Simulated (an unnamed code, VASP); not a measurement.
## SiS3 in VASP and in the unnamed code

```
Si S
1.0
     0.00000    3.44713    3.44713
     3.44713    0.00000    3.44713
     3.44713    3.44713    0.00000
Si S
1 3
Cartesian
  0.0000 0.0000 0.0000
  1.7236 1.7236 1.7236
  5.1707 5.1707 5.1707
  3.4471 3.4471 3.4471
```

Change from the starting cell: species swapped into the TaW3 type (Fm-3m, No. 225).

Alike in both runs: task relaxation of cell and atoms; functional PBE; k mesh 4 × 4 × 4; occupations gaussian, width 0.1 eV; no spin polarisation.

|  | VASP | unnamed code |
| --- | --- | --- |
| version | VASP 6.6.1 | unnamed code |
| potentials or method | VASP PAW PBE potentials, release 64 (Si, S), cutoff 500 eV | scalar-relativistic, plane waves, PAW |
| valence electrons in the cell | 22 | 22 |

|  | VASP | unnamed code | unnamed code less VASP |
| --- | --- | --- | --- |
| gap on the k mesh at the Fermi level, each at its own relaxed structure (eV) | none | none | - |
| relaxed volume (Å³/atom) | 16.00 | 16.00 | 0.000 |
| relaxed cell length with the largest relative difference (Å) | 4.490 | 4.490 | 0.0000 |

A gap of «none» marks a metal or a gap that the smearing closes.

The k mesh is coarse, so the values compare programs but aren't converged. Noted on VASP's run: the volume moved by over 15 %.

Time and hardware:

- unnamed code: 17 s of wall time on 1 thread of an Intel Xeon at 2.5 GHz (Skylake/Cascade Lake), started by `dft run input.yaml --threads 1 --pin off --max-ram 2560MiB --backend cpu --events-out ev --progress --plain --runs-dir out`.

Each time is that of a single run on a shared host, so it is rough. The unnamed code's time covers its whole relaxation, of 6 steps. The unnamed code was a development build. These times show the scale of the cost.
